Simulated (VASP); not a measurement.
Set up this calculation in VASP 6.6.1, as the native input.

```
Task                   : single point
Functional             : PBE
Potentials or basis    : VASP PAW PBE potentials, release 64 (Tm_3, F), 4f in core
Cutoff                 : 600 eV
k mesh                 : 4 × 4 × 4
Occupations            : gaussian, width 0.1 eV
Spin                   : no spin polarisation
Dipole correction      : no
Further INCAR settings : ALGO = Normal; EDIFF = 1e-06; NBANDS = 25
```

The structure of Tm3F lies in POSCAR:

```
Tm3F
1.0
    0.0000000000      3.7381412846      3.7381412846
    3.7381412846      0.0000000000      3.7381412846
    3.7381412846      3.7381412846      0.0000000000
Tm F
3 1
Direct
    0.2500000000      0.2500000000      0.2500000000
    0.7500000000      0.7500000000      0.7500000000
    0.0000000000      0.0000000000      0.0000000000
    0.5000000000      0.5000000000      0.5000000000
```

The cell was generated, and may not be a known phase.

These files were run (other wordings do the same):

INCAR

```
SYSTEM = Tm3F
PREC = Accurate
ENCUT = 600
EDIFF = 1E-6
ISMEAR = 0
SIGMA = 0.1
LREAL = .False.
LASPH = .True.
NELM = 200
ALGO = Normal
ISIF = 2
LWAVE = .False.
LCHARG = .False.
GGA = PE
NBANDS = 25
GGA_COMPAT = .False.
LMAXMIX = 6
```

KPOINTS

```
regular mesh
0
Gamma
  4 4 4
  0 0 0
```

Potentials or basis: VASP PAW PBE potentials, release 64 (Tm_3, F), 4f in core.

Run with:

```sh
$ cat potpaw_PBE.64/Tm_3/POTCAR potpaw_PBE.64/F/POTCAR > POTCAR
$ mpirun -np 1 vasp_std > vasp.out
```

It gave:

```yaml
Pressure: 0.5 GPa
Band_gap_on_the_k_mesh: zero (bands 17 and 18 overlap by 0.87 eV)
```

Caveat: the k points lie up to 0.36 Å⁻¹ apart, too coarse for converged energies and pressures of a metal; spin-orbit coupling is left out, which moves the levels of the heavy elements; the 4f electrons are frozen in the core, so they carry no moment and show no levels; the run has no spin polarisation.

Run time: 28 s on 1 thread of Intel(R) Xeon(R) 6975P-C (Granite Rapids), with other jobs on the host, peak memory 0.24 GiB.
